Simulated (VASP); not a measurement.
Write the native input for VASP 6.6.1 that does the following.

| Quantity | Value |
| --- | --- |
| Task | single point |
| Functional | r2SCAN |
| Potentials or basis | VASP PAW PBE potentials, release 64 (Ra_sv, Si) |
| Cutoff | 550 eV |
| k mesh | 8 × 8 × 8 |
| Occupations | gaussian, width 0.05 eV |
| Spin | no spin polarisation |
| Dipole correction | no |
| Further INCAR settings | ALGO = Normal; EDIFF = 1e-06; NBANDS = 14 |

Crystal: RaSi.

```
CELL_PARAMETERS angstrom
4.12250 0.00000 0.00000
0.00000 4.12250 0.00000
0.00000 0.00000 4.12250
ATOMIC_POSITIONS crystal
Ra 0.00000 0.00000 0.00000
Si 0.50000 0.50000 0.50000
```

One way to write it, as run:

POSCAR

```
RaSi
1.0
    4.1224972519      0.0000000000      0.0000000000
    0.0000000000      4.1224972519      0.0000000000
    0.0000000000      0.0000000000      4.1224972519
Ra Si
1 1
Direct
    0.0000000000      0.0000000000      0.0000000000
    0.5000000000      0.5000000000      0.5000000000
```

INCAR.step1

```
ALGO = Normal ; EDIFF = 1E-5
ENCUT = 550 ; GGA = PE
GGA_COMPAT = False ; ISMEAR = 0
LASPH = True ; LCHARG = False
LREAL = False ; LWAVE = True
NBANDS = 14 ; NELM = 120
PREC = Accurate ; SIGMA = 0.05
```

INCAR.step2

```
ALGO = Normal ; EDIFF = 1E-6
ENCUT = 550 ; GGA_COMPAT = False
ISIF = 2 ; ISMEAR = 0
ISTART = 1 ; LASPH = True
LCHARG = False ; LMIXTAU = True
LREAL = False ; LWAVE = False
METAGGA = R2SCAN ; NBANDS = 14
NELM = 120 ; PREC = Accurate
SIGMA = 0.05
```

KPOINTS

```
k-points
0
Gamma
  8 8 8
```

Potentials or basis: VASP PAW PBE potentials, release 64 (Ra_sv, Si).

Launch:

```sh
$ cat potpaw_PBE.64/Ra_sv/POTCAR potpaw_PBE.64/Si/POTCAR > POTCAR
$ cp INCAR.step1 INCAR
$ mpirun -np 1 vasp_std > vasp.out
$ cp INCAR.step2 INCAR
$ mpirun -np 1 vasp_std > vasp.out
```

It gave:

The pressure is 0.2 GPa. The band gap on the k mesh is zero (bands 7 and 8 overlap by 3.40 eV).

Caveat: the PAW data sets were made with another functional, which shifts forces and pressure a little; spin-orbit coupling is left out, which moves the levels of the heavy elements.

Wall time 3 min on 1 thread of Intel Xeon 8259CL (shared host), peak memory 0.22 GiB.
